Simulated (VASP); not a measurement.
Here is a VASP 6.6.1 calculation.

INCAR

```
PREC     = Accurate       # precision mode
ENCUT    = 520            # plane-wave cutoff, eV
EDIFF    = 1E-6           # SCF threshold, eV
ISMEAR   = -1             # smearing method
SIGMA    = 0.05           # smearing width, eV
LREAL    = Auto         
LASPH    = T              # aspherical terms in the spheres
NELM     = 80             # most SCF steps
ALGO     = Normal         # electronic algorithm
ISIF     = 2              # what is computed and relaxed
LWAVE    = F              # write WAVECAR
LCHARG   = T              # write CHGCAR
GGA      = PS             # functional
LELF     = T              # ELF
LVHAR    = T            
NBANDS   = 82             # bands
NELECT   = 140.0
```

File KPOINTS:

```
regular mesh
0
Gamma
  1 1 1
```

POSCAR

```
Tl7Se8
1.0
    8.2357210000      0.0000000000      0.0000000000
    0.0000000000      8.2357210000      0.0000000000
    0.0000000000      0.0000000000      7.1496130000
Tl Se
7 8
Direct
    0.0120693744      0.0069453543      0.7975676446
   -0.0147042378      0.0163798652      0.3002959741
   -0.0449748116      0.4778695150      0.2281801826
    0.4239458816      0.0013720717      0.2729937970
    0.5353872478      0.4703534760      0.7561248420
    0.5060394834      0.0623017705      0.7623069948
   -0.0539843445      0.5094393071      0.7698178908
    0.6664383118      0.1766694136      0.0578073247
    0.0972106753      0.2968288994      0.0051890921
    0.2676025572      0.1598645704      0.5281404742
    0.8128128673      0.3293579275      0.4964604378
    0.0290077821      0.7378103265      0.5239864032
    0.6113490246      0.8382144077      0.5298748338
    0.7735084761      0.6585822905      0.0297498620
    0.3337412717      0.8171840693      0.0060422851
```

Potentials or basis: VASP PAW PBE potentials, release 64 (Tl_d, Se).

Run with:

```bash
$ cat potpaw_PBE.64/Tl_d/POTCAR potpaw_PBE.64/Se/POTCAR > POTCAR
$ mpirun -np 1 vasp_gam > vasp.out
```

(1) Estimate the largest force.

Results:

(1) 2.230 eV/Å.

Caveat: the k points lie up to 0.88 Å⁻¹ apart, too coarse for converged energies, forces and pressures; the cell carries a net charge on a neutralising background, which shifts energy and pressure; the atoms stand as in a frame of molecular dynamics; the PAW data sets were made with another functional, which shifts forces and pressure a little.

The PBEsol single point behind this (15 atoms in its input) took 42 s of wall time on one MPI rank of AMD EPYC 9R45 (Zen 5). The host was shared with other jobs, which can slow a run.
